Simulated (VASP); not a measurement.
YCuF4: single point with PBEsol

The system is YCuF4.

```
CELL_PARAMETERS angstrom
-2.68275 2.68275 2.55926
2.68275 -2.68275 2.55926
2.68275 2.68275 -2.55926
ATOMIC_POSITIONS crystal
Y 0.00000 0.00000 0.00000
Cu 0.75000 0.25000 0.50000
F 0.10890 0.54241 0.01737
F 0.52504 0.09153 0.98263
F 0.90847 0.89110 0.43352
F 0.45759 0.47496 0.56648
```

| Property | Result |
| --- | --- |
| Program | VASP 6.6.1 |
| Task | single point |
| Functional | PBEsol |
| Potentials or basis | VASP PAW PBE potentials, release 64 (Y_sv, Cu, F) |
| Cutoff | 600 eV |
| k mesh | 6 × 6 × 6 |
| Occupations | fermi-dirac, width 0.03 eV |
| Spin | no spin polarisation |
| Dipole correction | no |
| Further INCAR settings | ALGO = Normal; EDIFF = 1e-06; NBANDS = 34 |

```json
{"Pressure": "-0.1 GPa", "Largest force": "0.044 eV/Å", "Band gap on the k mesh": "1.24 eV (least direct gap 1.59 eV)"}
```

Forces in eV/Å, atoms in the order of the input:
```
Y    0.000  0.000  0.000
Cu   0.000  0.000  0.000
F    0.027  0.034  0.007
F   -0.027 -0.034  0.007
F   -0.034  0.027 -0.007
F    0.034 -0.027 -0.007
```

Stress tensor (GPa, compression positive):
```
 0.10  0.00  0.00
 0.00  0.10  0.00
 0.00  0.00 -0.37
```

Levels at points of the mesh, in eV from the valence-band top:
```tsv
k point	band 21	band 22	band 23	band 24	band 25	band 26	band 27	band 28	band 29	band 30
(0.00, 0.00, 0.00)	-1.56	-1.46	-1.36	-1.36	-0.36	1.24	2.05	3.57	4.21	4.21
(0.50, 0.00, 0.00)	-1.63	-1.46	-1.35	-1.27	-0.14	2.66	3.58	3.85	4.31	4.91
(0.50, 0.50, 0.00)	-1.64	-1.57	-1.37	-1.21	-0.24	3.26	3.45	3.66	4.56	4.81
(0.50, 0.50, 0.50)	-1.65	-1.46	-1.46	-1.28	0.00	3.12	3.52	5.64	5.64	6.19
```

It took 2.2 min on 1 thread of Oxide Virtual Turin-like Processor, with other jobs on the host, peak memory 0.29 GiB.

Caveat: the PAW data sets were made with another functional, which shifts forces and pressure a little. A k mesh can miss the band edges.
